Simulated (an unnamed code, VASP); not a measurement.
One calculation of Re, two programs

The input INCAR:

```
  PREC = Accurate
  ENCUT = 520
  EDIFF = 1E-6
  ISMEAR = -1
  SIGMA = 0.05
  LREAL = False
  LASPH = True
  NELM = 80
  ALGO = Normal
  ISIF = 2
  LWAVE = False
  LCHARG = False
  GGA = PS
  NBANDS = 18
```

Contents of KPOINTS:

```
regular mesh
0
Gamma
  15 15 15
```

File POSCAR:

```
Re
1.0
    1.3839231524      0.7990084046      6.8995663312
   -1.3839231524      0.7990084046      6.8995663312
    0.0000000000     -1.5980168092      6.8995663312
Re
3
Direct
    0.0000000000      0.0000000000      0.0000000000
    0.2221738800      0.2221738800      0.2221738800
    0.7778261200      0.7778261200      0.7778261200
```

Input for the unnamed code:

```yaml
crystal:
  lattice:
    - [1.3839231524, 0.7990084046, 6.8995663312]
    - [-1.3839231524, 0.7990084046, 6.8995663312]
    - [0.0, -1.5980168092, 6.8995663312]
  atoms:
    - { symbol: Re, position: [0.0, 0.0, 0.0] }
    - { symbol: Re, position: [0.22217388, 0.22217388, 0.22217388] }
    - { symbol: Re, position: [0.77782612, 0.77782612, 0.77782612] }
kpoints:
  mp_grid: { grid: [15, 15, 15] }
  band_path:
    path:
      - [0.0, 0.0, 0.0]
      - [0.5, 0.5, 0.5]
      - [0.824392709, 0.175607291, 0.5]
      - [0.5, -0.175607291, 0.175607291]
      - [0.5, 0.0, 0.0]
      - [0.0, 0.0, 0.0]
      - [0.3378036455, -0.3378036455, 0.0]
      - [0.6621963545, 0.0, 0.3378036455]
      - [0.5, 0.0, 0.5]
    npoints: 5
scf:
  occupations: { method: fermi_dirac, width: 0.05 }
hamiltonian:
  xc: pbesol
  pseudopotentials: { kind: all_electron, lapw: { basis_error: 0.0005 } }
output:
  forces: true
  stress: true
  eigenvalues: true
```

Change from the starting cell: zz strain of +3 %.

Alike in both runs: task single point; functional PBEsol; k mesh 15 × 15 × 15; occupations fermi-dirac, width 0.05 eV; no spin polarisation.

```csv
,VASP,unnamed code
version,VASP 6.6.1,unnamed code
potentials or method,"VASP PAW PBE potentials, release 64 (Re), cutoff 520 eV","all-electron LAPW, scalar-relativistic"
```

```csv
,VASP,unnamed code,unnamed code less VASP
pressure (GPa),-16.6,-16.2,+0.48
"traceless stress, the component that is largest in VASP (GPa)",-8.13,-8.15,-0.022
rms of the force components (eV/Å),0.038,0.036,-0.0021
```

VASP's potentials were made for PBE, not for PBEsol. Atom by atom the forces differ by 0.002 eV/Å (rms over components). The unnamed code ran all-electron here, and VASP with PAW potentials.

Spin-orbit coupling is off throughout.

Cost of the runs:

- unnamed code: 6.9 min of wall time on 1 thread of an Intel Xeon Platinum 8488C (Sapphire Rapids), started by `dft run input.yaml --threads 1 --pin off --max-ram 6144MiB --backend cpu --events-out ev --progress --plain --runs-dir out`.

Each run was timed once on a host shared with other jobs, which can slow it. A run may also have computed things that aren't shown. The unnamed code was a development build.
